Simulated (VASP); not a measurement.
# Al15N15O (a cell with a defect) (V_Al-O_N) in VASP: further runs, part 3 of 3

VASP 6.6.1. Earlier steps stand in the parts before.

## Step 7: Single point, PBE, collinear spin

Contents of INCAR:

```
SYSTEM = Al15N15O
PREC     = Accurate       ! precision mode
ENCUT    = 520            ! plane-wave cutoff, eV
EDIFF    = 1E-7           ! SCF threshold, eV
ISMEAR   = 0              ! smearing method
SIGMA    = 0.01           ! smearing width, eV
LREAL    = Auto         
LASPH    = .True.         ! aspherical terms in the spheres
NELM     = 150            ! most SCF steps
ALGO     = Normal         ! electronic algorithm
ISIF     = 2              ! what is computed and relaxed
LWAVE    = .False.        ! write WAVECAR
LCHARG   = .False.        ! write CHGCAR
ISPIN    = 2              ! spin polarisation
MAGMOM   = 0 0 0 0 0 0 0 0 0 0 0 0 0 0 0 0.03 0.03 0.05 0.55 0.33 0.01 0.06 0 0.36 0.01 0.06 0 0.01 0 0 0.01 ! initial moments
LORBIT   = 11             ! projections on sites
NUPDOWN  = 2.0            ! fixed moment
GGA      = PE             ! functional
NBANDS   = 88             ! bands
```

Contents of KPOINTS:

```
Automatic mesh
0
Gamma
  1 1 1
  0.25 0.25 0.25
```

Contents of POSCAR:

```
Al15N15O
1.0
    6.2595139102      0.0000000601      0.0000000000
   -3.1297570100      5.4208980298      0.0000000000
    0.0000000000      0.0000000000     10.0348065900
Al O N
15 1 15
Direct
    0.3339123700      0.1683017992      0.2517760653
    0.3369962538      0.1662624986      0.7511146094
    0.1673217816      0.3356418600      1.0004185717
    0.3394946178      0.6696261838      0.2519266011
    0.1714818985      0.8354260642      0.4981343105
    0.3385648802      0.6758112994      0.7479443661
    0.1674906658      0.8345954502      1.0013803471
    0.8319788204      0.1623902144      0.2511249514
    0.6666813708      0.3312279909      0.4981366178
    0.8279957909      0.1650329078      0.7479241854
    0.6678430969      0.3355040977      1.0012595450
    0.8356523230      0.6668119464      0.2488670967
    0.6723335846      0.8280449909      0.5026429269
    0.8362514119      0.6673505938      0.7499191325
    0.6692843441      0.8336600718      0.9985635010
    0.3421019446      0.1605606455      0.4355078901
    0.1686986652      0.3329767867      0.1919601989
    0.3333924846      0.1690216697      0.9410079279
    0.1691380471      0.3353294953      0.7131641186
    0.3604773826      0.7074748495      0.4355281947
    0.1705840247      0.8346176298      0.1902835411
    0.3338025572      0.6706717197      0.9394790527
    0.1701864441      0.8372068129      0.6875606974
    0.7918554301      0.1394290852      0.4347417525
    0.6675407678      0.3320620667      0.1900639470
    0.8320667517      0.1694248910      0.9393481059
    0.6663166284      0.3331140323      0.6874519781
    0.8374463185      0.6648825370      0.4391098872
    0.6712807706      0.8302606451      0.1859020779
    0.8350366416      0.6680176350      0.9388764086
    0.6713684571      0.8323485204      0.6923063384
```

Potentials or basis: VASP PAW PBE potentials, release 64 (Al, O, N).

Command:

```sh
> cat potpaw_PBE.64/Al/POTCAR potpaw_PBE.64/O/POTCAR potpaw_PBE.64/N/POTCAR > POTCAR
> mpirun -np 1 vasp_std > vasp.out
```

OUTCAR:

```text
SYSTEM = Al15N15O
   PREC = Accurate
   ENCUT = 520
   EDIFF = 1E-7
   ISMEAR = 0
   LREAL = Auto
   LASPH = .True.
   NELM = 150
   ISIF = 2
   ISPIN = 2
   LORBIT = 11
   NUPDOWN = 2.0
   GGA = PE

 ion  position               nearest neighbor table
   1  0.334  0.168  0.252-  16 1.85  17 1.89  21 1.91  25 1.91   9 3.06   5 3.06   7 3.10  11 3.10
                             3 3.10   4 3.12   8 3.12  12 3.13  12 3.13   8 3.14   4 3.14
   2  0.337  0.166  0.751-  19 1.87  23 1.89  27 1.90  18 1.91   6 3.08  10 3.08  11 3.09   7 3.09
                             3 3.10   9 3.10   5 3.11  14 3.13  14 3.13  10 3.18   6 3.18
   3  0.167  0.336  0.000-  18 1.90  22 1.92  26 1.92  17 1.92   8 3.10   2 3.10   1 3.10   4 3.11
                             7 3.12  11 3.13  15 3.13  15 3.13  10 3.13  11 3.13   6 3.13   7 3.14
   4  0.339  0.670  0.252-  20 1.85  21 1.91  29 1.92  17 1.92   5 3.06   8 3.08  13 3.10   3 3.11
                             7 3.11  15 3.11  12 3.11   1 3.12   1 3.14  12 3.15   8 3.18
   5  0.171  0.835  0.498-  20 1.84  16 1.87  23 1.90  28 1.91   1 3.06   4 3.06   6 3.07  12 3.09
                             9 3.10  13 3.10   2 3.11  14 3.11   9 3.16  13 3.16
   6  0.339  0.676  0.748-  19 1.88  23 1.89  31 1.89  22 1.92  13 3.06  10 3.06   5 3.07   2 3.08
                            15 3.09   7 3.11  14 3.12   3 3.13  14 3.14   2 3.18  10 3.20
   7  0.167  0.835  0.001-  22 1.89  21 1.90  30 1.91  18 1.91  12 3.07   2 3.09   1 3.10  14 3.10
                             4 3.11   6 3.11  15 3.12   3 3.12  11 3.13  11 3.13   3 3.14  15 3.14
   8  0.832  0.162  0.251-  24 1.86  25 1.91  29 1.92  17 1.92   9 3.07   4 3.08  15 3.10  11 3.10
                             3 3.10  13 3.11  12 3.11   1 3.12   1 3.14  12 3.15   4 3.18
   9  0.667  0.331  0.498-  24 1.84  16 1.87  27 1.90  28 1.90   1 3.06   8 3.07  10 3.07  13 3.09
[... 15 lines left out ...]
  18  0.333  0.169  0.941-   3 1.90   2 1.91  11 1.91   7 1.91
  19  0.169  0.335  0.713-   2 1.87   6 1.88  10 1.88
  20  0.360  0.707  0.436-  13 1.83   5 1.84   4 1.85
  21  0.171  0.835  0.190-   7 1.90  12 1.91   1 1.91   4 1.91
  22  0.334  0.671  0.939-   7 1.89  15 1.91   3 1.92   6 1.92
  23  0.170  0.837  0.688-   6 1.89   2 1.89   5 1.90  14 1.92
  24  0.792  0.139  0.435-  13 1.83   9 1.84   8 1.86
  25  0.668  0.332  0.190-  11 1.89  12 1.91   1 1.91   8 1.91
  26  0.832  0.169  0.939-  11 1.90  15 1.91   3 1.92  10 1.92
  27  0.666  0.333  0.687-  10 1.89   2 1.90   9 1.90  14 1.92
  28  0.837  0.665  0.439-  13 1.89   9 1.90   5 1.91  12 1.91
[... 1191 lines left out ...]
------------------------ aborting loop because EDIFF is reached ----------------------------------------

  FORCE on cell =-STRESS in cart. coord.  units (eV):
  Direction    XX          YY          ZZ          XY          YZ          ZX
  --------------------------------------------------------------------------------------
  -------------------------------------------------------------------------------------
  Total        0.0826326     -3.2159867      5.5359808     -2.9075377      0.0182751      0.1674811
  in kB        0.3888133    -15.1322661     26.0485951    -13.6809129      0.0859901      0.7880534
  external PRESSURE =       3.7683808 kB  Pullay stress =       0.0000000 kB

 VOLUME and BASIS-vectors are now :
 -----------------------------------------------------------------------------
  energy-cutoff  :      520.00
  volume of cell :      340.50
      direct lattice vectors                 reciprocal lattice vectors
     6.259513910  0.000000060  0.000000000     0.159756813  0.092235641  0.000000000
    -3.129757010  5.420898030  0.000000000    -0.000000002  0.184471279  0.000000000
     0.000000000  0.000000000 10.034806590     0.000000000  0.000000000  0.099653141

 POSITION                                       TOTAL-FORCE (eV/Angst)
 -----------------------------------------------------------------------------------
      1.56339      0.91235      2.52652         0.072221     -0.036680     -0.023123
      1.58907      0.90129      7.53729         0.101619     -0.046966     -0.028492
     -0.00312      1.81948      0.00420        -0.128650      0.056403     -0.010242
      0.02930      3.62998      2.52803         0.057462     -0.170611     -0.168088
     -1.54129      4.52876      4.99868        -0.223216      0.156699      0.065456
      0.00413      3.66350      7.50548         0.097362     -0.141833      0.065079
[... 23 lines left out ...]
      3.13619      3.62126      9.42144         0.168807     -0.098974      0.010506
      1.59739      4.51208      6.94716        -0.164580      0.081430     -0.165946
 -----------------------------------------------------------------------------------
    total drift:                               -0.001008     -0.001349      0.009017

  FREE ENERGIE OF THE ION-ELECTRON SYSTEM (eV)
  ---------------------------------------------------
  free  energy   TOTEN  =      -229.5720898233 eV

  energy  without entropy=     -229.5720898233  energy(sigma->0) =     -229.57208982

 total charge

# of ion       s       p       d       tot
------------------------------------------
    1        0.368   0.418   0.000   0.786
    2        0.377   0.441   0.000   0.818
    3        0.370   0.421   0.000   0.791
    4        0.374   0.432   0.000   0.805
    5        0.369   0.425   0.000   0.794
    6        0.375   0.436   0.000   0.812
[... 23 lines left out ...]
   30        1.230   2.615   0.000   3.844
   31        1.230   2.628   0.000   3.857
--------------------------------------------------
tot         25.691  48.857   0.000  74.548

 magnetization (x)

# of ion       s       p       d       tot
------------------------------------------
    1       -0.000   0.000   0.000   0.000
    2       -0.002  -0.003   0.000  -0.005
    3        0.001  -0.000   0.000   0.001
    4       -0.001  -0.001   0.000  -0.002
    5       -0.001  -0.001   0.000  -0.002
    6       -0.002  -0.004   0.000  -0.006
[... 23 lines left out ...]
   30       -0.000   0.000   0.000   0.000
   31       -0.000   0.002   0.000   0.002
--------------------------------------------------
tot          0.028   1.303   0.000   1.331
```

stdout:

```text
POSCAR found type information on POSCAR AlO N
 POSCAR found :  3 types and      31 ions
 scaLAPACK will be used
 LDA part: xc-table for (Slater+PW92), standard interpolation
 POSCAR, INCAR and KPOINTS ok, starting setup
 FFT: planning ... GRIDC
 FFT: planning ... GRID_SOFT
 FFT: planning ... GRID
 WAVECAR not read
 entering main loop
```

Run time: 9.9 min. Hardware: 1 thread of Intel Xeon 6975P-C (Granite Rapids), shared host; peak memory 0.71 GiB.

What came out:

```
Free energy                                           : -229.5721 eV
Pressure                                              : 0.4 GPa
Largest force                                         : 0.349 eV/Å
Net moment                                            : 2.00 μB per cell
Site moments                                          : Al +0.00, -0.01, -0.00; O +0.03; N +0.01, +0.04, +0.47, +0.34, +0.00, +0.35 μB
Valence electrons inside the program's atomic spheres : Al 0.79, 0.82, 0.81, 0.84, 0.80; O 5.11; N 3.83, 3.73, 3.78, 3.84, 3.85, 3.77, 3.86
```

Forces in eV/Å, atoms in the order of the input:
```
Al   0.072 -0.037 -0.023
Al   0.102 -0.047 -0.028
Al  -0.129  0.056 -0.010
Al   0.057 -0.171 -0.168
Al  -0.223  0.157  0.065
Al   0.097 -0.142  0.065
Al  -0.075  0.070 -0.020
Al   0.167  0.026 -0.115
Al  -0.181  0.068  0.043
Al   0.179  0.000  0.049
Al  -0.083  0.027 -0.027
Al   0.131 -0.078  0.013
Al   0.175 -0.059  0.244
Al   0.127 -0.093  0.008
Al  -0.141  0.084 -0.046
O    0.222 -0.158  0.016
N   -0.185  0.126  0.004
N    0.192 -0.099 -0.007
N   -0.221  0.080 -0.111
N   -0.081 -0.307 -0.022
N   -0.168  0.067  0.044
N    0.146 -0.072  0.002
N   -0.144  0.081  0.026
N    0.205  0.282  0.009
N   -0.138  0.100  0.049
N    0.160 -0.107  0.030
N   -0.153  0.091  0.045
N    0.064 -0.039 -0.032
N   -0.179  0.114  0.052
N    0.169 -0.099  0.011
N   -0.165  0.081 -0.166
```

Caveat: the k points lie up to 1.16 Å⁻¹ apart; the total moment is fixed, so each spin has its own Fermi level.

## Step 8: Summary

| level | spin | fixed moment (μB) | smearing | gap on the mesh (eV) | pressure (GPa) | largest force (eV/Å) |
| --- | --- | --- | --- | --- | --- | --- |
| PBE | off | - | gaussian 0.01 eV | 2.56 | 0.1 | 0.26 |
| r2SCAN | off | - | fermi-dirac 0.01 eV | 2.91 | -4.5 | 0.49 |
| PBE | collinear | 2.0 | gaussian 0.01 eV | - | 0.4 | 0.35 |

Alike in all rows: task single point; potentials or basis VASP PAW PBE potentials, release 64 (Al, O, N); cell a = 6.260, b = 6.260, c = 10.035 Å, angles 90.0, 90.0, 120.0°, 31 atoms; k mesh 1 × 1 × 1, shifted; cutoff (eV) 520.

Caveats: all runs use coarse meshes; the PAW data sets were made with another functional, which shifts forces and pressure a little (some runs); the total moment is fixed, so each spin has its own Fermi level (some runs).

Absolute energies hang on the potentials; compare differences alone.
